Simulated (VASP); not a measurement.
# Al3B2W (P6/mmm) in VASP: a series of runs

Runs on Al3B2W. Level: PBE. Tasks: single point.

Program: VASP 6.6.1. These are calculated values, not measurements. Logs are shortened: lines on timing, memory, paths and dates and some standing lists are left out, and cuts for length are marked.

## (1) The cell of the first run

It takes space group P6/mmm (No. 191, hexagonal). The conventional cell has a = 4.496 Å, b = 4.496 Å, c = 5.092 Å, α = 90.00°, β = 90.00°, γ = 120.00°. Al (site symmetry -6m2) has 2 B at 2.55 Å and 3 Al at 2.60 Å and 3 W at 2.60 Å within 3.4 Å. Within 3.4 Å of Al (site symmetry 6/mmm) lie 2 W at 2.55 Å and 6 B at 2.60 Å. B (site symmetry -6m2) has 5 Al at 2.55 to 2.60 Å and 3 B at 2.60 Å within 3.4 Å. W (site symmetry 6/mmm) has 8 Al at 2.55 to 2.60 Å within 3.4 Å.

## (2) Single point, PBE

INCAR reads:

```
ALGO     = Normal         # electronic algorithm
EDIFF    = 1E-6           # SCF threshold, eV
ENCUT    = 500            # plane-wave cutoff, eV
GGA      = PE             # functional
GGA_COMPAT= F            
ISIF     = 2              # what is computed and relaxed
ISMEAR   = 0              # smearing method
LASPH    = T              # aspherical terms in the spheres
LCHARG   = T              # write CHGCAR
LELF     = T              # ELF
LREAL    = F              # projectors in reciprocal space
LVHAR    = T            
LWAVE    = F              # write WAVECAR
NBANDS   = 24             # bands
NELM     = 120            # most SCF steps
PREC     = Accurate       # precision mode
SIGMA    = 0.2            # smearing width, eV
```

KPOINTS reads:

```
k-points
0
Gamma
  4 4 3
```

POSCAR reads:

```
Al3B2W
1.0
    4.4962340628     -0.0000000031      0.0000000000
   -2.2481170287      3.8938529212      0.0000000000
    0.0000000000      0.0000000000      5.0919372070
Al B W
3 2 1
Direct
    0.3333333333      0.6666666667      0.5000000000
    0.6666666667      0.3333333333      0.5000000000
    0.0000000000      0.0000000000      0.0000000000
    0.3333333333      0.6666666667      0.0000000000
    0.6666666667      0.3333333333      0.0000000000
    0.0000000000      0.0000000000      0.5000000000
```

Potentials or basis: VASP PAW PBE potentials, release 64 (Al, B, W_sv).

On the command line:

```sh
cat potpaw_PBE.64/Al/POTCAR potpaw_PBE.64/B/POTCAR potpaw_PBE.64/W_sv/POTCAR > POTCAR
mpirun -np 1 vasp_std > vasp.out
```

OUTCAR:

```text
EDIFF = 1E-6
   ENCUT = 500
   GGA = PE
   ISIF = 2
   ISMEAR = 0
   LASPH = T
   LREAL = F
   NELM = 120
   PREC = Accurate

 ion  position               nearest neighbor table
   1  0.333  0.667  0.500-   4 2.55   4 2.55   2 2.60   6 2.60   2 2.60   6 2.60   6 2.60   2 2.60

   2  0.667  0.333  0.500-   5 2.55   5 2.55   1 2.60   6 2.60   1 2.60   6 2.60   6 2.60   1 2.60

   3  0.000  0.000  0.000-   6 2.55   6 2.55   4 2.60   5 2.60   4 2.60   5 2.60   5 2.60   4 2.60

   4  0.333  0.667  0.000-   1 2.55   1 2.55   3 2.60   3 2.60   3 2.60
   5  0.667  0.333  0.000-   2 2.55   2 2.55   3 2.60   3 2.60   3 2.60
   6  0.000  0.000  0.500-   3 2.55   3 2.55   1 2.60   2 2.60   1 2.60   2 2.60   2 2.60   1 2.60

  LATTYP: Found a hexagonal cell.
 ALAT       =     4.4962340628
 C/A-ratio  =     1.1324893535

  Lattice vectors:

 A1 = (   4.4962340628,  -0.0000000031,   0.0000000000)
 A2 = (  -2.2481170287,   3.8938529212,   0.0000000000)
 A3 = (   0.0000000000,   0.0000000000,   5.0919372070)

Analysis of symmetry for initial positions (statically):
=====================================================================
 Subroutine PRICEL returns:
 Original cell was already a primitive cell.

 Routine SETGRP: Setting up the symmetry group for a
 hexagonal supercell.

 Subroutine GETGRP returns: Found 24 space group operations
 (whereof 24 operations were pure point group operations)
 out of a pool of 24 trial point group operations.

The static configuration has the point symmetry D_6h.

Analysis of symmetry for dynamics (positions and initial velocities):
=====================================================================
 Subroutine PRICEL returns:
 Original cell was already a primitive cell.

 Routine SETGRP: Setting up the symmetry group for a
 hexagonal supercell.

 Subroutine GETGRP returns: Found 24 space group operations
 (whereof 24 operations were pure point group operations)
 out of a pool of 24 trial point group operations.

The dynamic configuration has the point symmetry D_6h.

 Subroutine INISYM returns: Found 24 space group operations
 (whereof 24 operations are pure point group operations),
 and found     1 'primitive' translations
[... 82 lines left out ...]
   LSORBIT =      F    spin-orbit coupling
   LASPH  =      T    aspherical Exc in radial PAW
   ENCUT  =  500.0 eV  36.75 Ry    6.06 a.u.   8.20  8.20  9.28*2*pi/ulx,y,z
   NELM   =    120;   NELMIN=  2; NELMDL= -5     # of ELM steps
   EDIFF  = 0.1E-05   stopping-criterion for ELM
   LREAL  =      F    real-space projection
   EDIFFG = 0.1E-04   stopping-criterion for IOM
   NSW    =      0    number of steps for IOM
   IBRION =     -1    ionic relax: 0-MD 1-quasi-New 2-CG
   NFREE  =      0    steps in history (QN), initial steepest desc. (CG)
   ISIF   =      2    stress and relaxation
   ISYM   =      2    0-nonsym 1-usesym 2-fastsym
   POTIM  = 0.5000    time-step for ionic-motion
   TEBEG  =    0.0;   TEEND  =   0.0 temperature during run
   PSTRESS=    0.0 pullay stress
   NELECT =      29.0000    total number of electrons
   NUPDOWN=      -1.0000    fix difference up-down
   EMIN   =  10.00;   EMAX   =-10.00  energy-range for DOS
   EFERMI =   0.00;   METHOD = LEGACY
   ISMEAR =     0;   SIGMA  =   0.20  broadening in eV -4-tet -1-fermi 0-gaus
   EFERMI_NEDOS =   21; number of points for ismear=-14 and -15
   IALGO  =     38    algorithm
   IMIX   =      4    mixing-type and parameters
     AMIX     =   0.40;   BMIX     =  1.00
     AMIX_MAG =   1.60;   BMIX_MAG =  1.00
  volume/ion in A,a.u.               =      14.86       100.27
  Fermi-wavevector in a.u.,A,eV,Ry     =   1.125910  2.127661 17.247742  1.267673
  Thomas-Fermi vector in A             =   2.262589
   LORBIT       =      0    0 simple, 1 ext, 2 COOP (PROOUT), +10 PAW based schemes
   GGA     = PE    functional components
   LHFCALC =     F    Hartree Fock is set to
   AEXX    =    0.0000 exact exchange contribution
   IVDW    =     0    specifies the selected vdW correction
   LEPSILON=     F    determine dielectric tensor
   LRPA    =     F    only Hartree local field effects (RPA)
 non-spin polarized calculation
 Gauss-broadening in eV      SIGMA  =   0.20
  energy-cutoff  :      500.00
  volume of cell :       89.15
 maximum number of plane-waves:      2276
 NGX is ok and might be reduce to    36
   NGX = 17   NGY = 17   NGZ = 19

 number of electron      28.9999996 magnetization

 Free energy of the ion-electron system (eV)
  ---------------------------------------------------
  ext. energy  EPLUGINS =         0.00000000
  ---------------------------------------------------
  free energy    TOTEN  =       -30.09520633 eV

  energy without entropy =      -30.04519604  energy(sigma->0) =      -30.07020119

 E-fermi :   6.6818     XC(G=0): -10.7519

 val. band max:        6.6373176528   @ k =   0.2500   0.2500   0.0000
 cond. band min:       6.8303680422   @ k =   0.2500   0.2500   0.0000
 fundamental gap:      0.1930503894
 Fermi energy:         6.6817505655

 k-point     1 :       0.0000    0.0000    0.0000
  band No.  band energies     occupation
      1     -66.2424      2.00000
      2     -30.6525      2.00000
      3     -30.5351      2.00000
      4     -30.5351      2.00000
      5      -3.9601      2.00000
      6       0.4073      2.00000
[... 205 lines left out ...]
     23      12.8119      0.00000
     24      13.5685      0.00000

------------------------ aborting loop because EDIFF is reached ----------------------------------------

  FORCE on cell =-STRESS in cart. coord.  units (eV):
  Direction    XX          YY          ZZ          XY          YZ          ZX
  --------------------------------------------------------------------------------------
  -------------------------------------------------------------------------------------
  Total        0.1250622      0.1250622     -0.0878090      0.0000000      0.0000000      0.0000000
  in kB        2.2476317      2.2476317     -1.5781125      0.0000000      0.0000000      0.0000000
  external PRESSURE =       0.9723837 kB  Pullay stress =       0.0000000 kB

 VOLUME and BASIS-vectors are now :
 -----------------------------------------------------------------------------
  energy-cutoff  :      500.00
  volume of cell :       89.15
      direct lattice vectors                 reciprocal lattice vectors
     4.496234063 -0.000000003  0.000000000     0.222408350  0.128407521  0.000000000
    -2.248117029  3.893852921  0.000000000     0.000000000  0.256815042  0.000000000
     0.000000000  0.000000000  5.091937207     0.000000000  0.000000000  0.196388910

 POSITION                                       TOTAL-FORCE (eV/Angst)
 -----------------------------------------------------------------------------------
      0.00000      2.59590      2.54597        -0.000000      0.000000      0.000000
      2.24812      1.29795      2.54597         0.000000      0.000000      0.000000
      0.00000      0.00000      0.00000        -0.000000     -0.000000      0.000000
      0.00000      2.59590      0.00000        -0.000000     -0.000000      0.000000
      2.24812      1.29795      0.00000         0.000000     -0.000000      0.000000
      0.00000      0.00000      2.54597        -0.000000     -0.000000      0.000000
 -----------------------------------------------------------------------------------
    total drift:                                0.000000      0.000000      0.000000

  FREE ENERGIE OF THE ION-ELECTRON SYSTEM (eV)
  ---------------------------------------------------
  free  energy   TOTEN  =       -30.0952063334 eV

  energy  without entropy=      -30.0451960437  energy(sigma->0) =      -30.07020119
```

stdout:

```text
POSCAR found type information on POSCAR AlB W
 POSCAR found :  3 types and       6 ions
 scaLAPACK will be used
 LDA part: xc-table for (Slater+PW92), standard interpolation
 POSCAR, INCAR and KPOINTS ok, starting setup
 FFT: planning ... GRIDC
 FFT: planning ... GRID_SOFT
 FFT: planning ... GRID
 WAVECAR not read
 entering main loop
```

It took 9.7 s on 1 thread of Intel Xeon 6975P-C (Granite Rapids), shared host; peak memory 0.21 GiB.

What came out:

* Free energy: -30.0952 eV
* Pressure: 0.1 GPa

Caveat: the k points lie up to 0.41 Å⁻¹ apart; spin-orbit coupling is left out, which moves the levels of the heavy elements.

## (3) Single point, PBE

This run uses another cell than the first one, of 11.76 Å³/atom, 0.791 times its volume.

INCAR reads:

```
SYSTEM = Al3B2W
PREC     = Accurate       ! precision mode
ENCUT    = 500            ! plane-wave cutoff, eV
EDIFF    = 1E-6           ! SCF threshold, eV
ISMEAR   = 0              ! smearing method
SIGMA    = 0.2            ! smearing width, eV
LREAL    = .False.        ! projectors in reciprocal space
LASPH    = .True.         ! aspherical terms in the spheres
NELM     = 120            ! most SCF steps
ALGO     = Normal         ! electronic algorithm
ISIF     = 2              ! what is computed and relaxed
LWAVE    = .False.        ! write WAVECAR
LCHARG   = .False.        ! write CHGCAR
GGA      = PE             ! functional
NBANDS   = 24             ! bands
GGA_COMPAT= .False.
```

KPOINTS reads:

```
Automatic mesh
0
Gamma
  4 4 4
  0 0 0
```

POSCAR reads:

```
Al3B2W
1.0
    4.9779077643      0.0000000000      0.0000000000
   -2.4889538822      4.3109945816      0.0000000000
    0.0000000000      0.0000000000      3.2876947056
Al B W
3 2 1
Direct
    0.5000000000      0.0000000000      0.0000000000
    0.0000000000      0.5000000000      0.0000000000
    0.5000000000      0.5000000000      0.0000000000
    0.6666666667      0.3333333333      0.5000000987
    0.3333333333      0.6666666667      0.4999999013
    0.0000000000      0.0000000000      0.5000000000
```

Potentials or basis: VASP PAW PBE potentials, release 64 (Al, B, W_sv).

On the command line:

```sh
cat potpaw_PBE.64/Al/POTCAR potpaw_PBE.64/B/POTCAR potpaw_PBE.64/W_sv/POTCAR > POTCAR
mpirun -np 1 vasp_std > vasp.out
```

Run time: 8.8 s. Hardware: 1 thread of Intel Xeon 6975P-C (Granite Rapids), shared host; peak memory 0.18 GiB.

The run converged. Its results:

```
Free energy : -34.8835 eV
Pressure    : 0.0 GPa
```

Stress tensor (GPa, compression positive):
```
 0.06  0.00  0.00
 0.00  0.06  0.00
 0.00  0.00 -0.20
```

Levels at points of the mesh, in eV from the Fermi level:
```
           k point  band 11  band 12  band 13  band 14  band 15  band 16  band 17  band 18  band 19  band 20
(0.00, 0.00, 0.00)    -3.89    -2.76    -0.35     0.04     0.04     0.09     1.91     1.91     2.95     5.11
(0.50, 0.00, 0.00)    -2.69    -1.40    -1.35    -0.47    -0.10     1.38     1.65     1.79     2.61     3.12
(0.00, 0.00, 0.50)    -3.89    -3.89    -0.82    -0.82    -0.53    -0.53     0.56     1.97     2.30     2.30
(0.50, 0.00, 0.50)    -3.92    -3.36    -1.87    -1.44     0.65     0.71     2.60     2.81     3.02     3.92
```

Caveat: the k points lie up to 0.48 Å⁻¹ apart; spin-orbit coupling is left out, which moves the levels of the heavy elements.
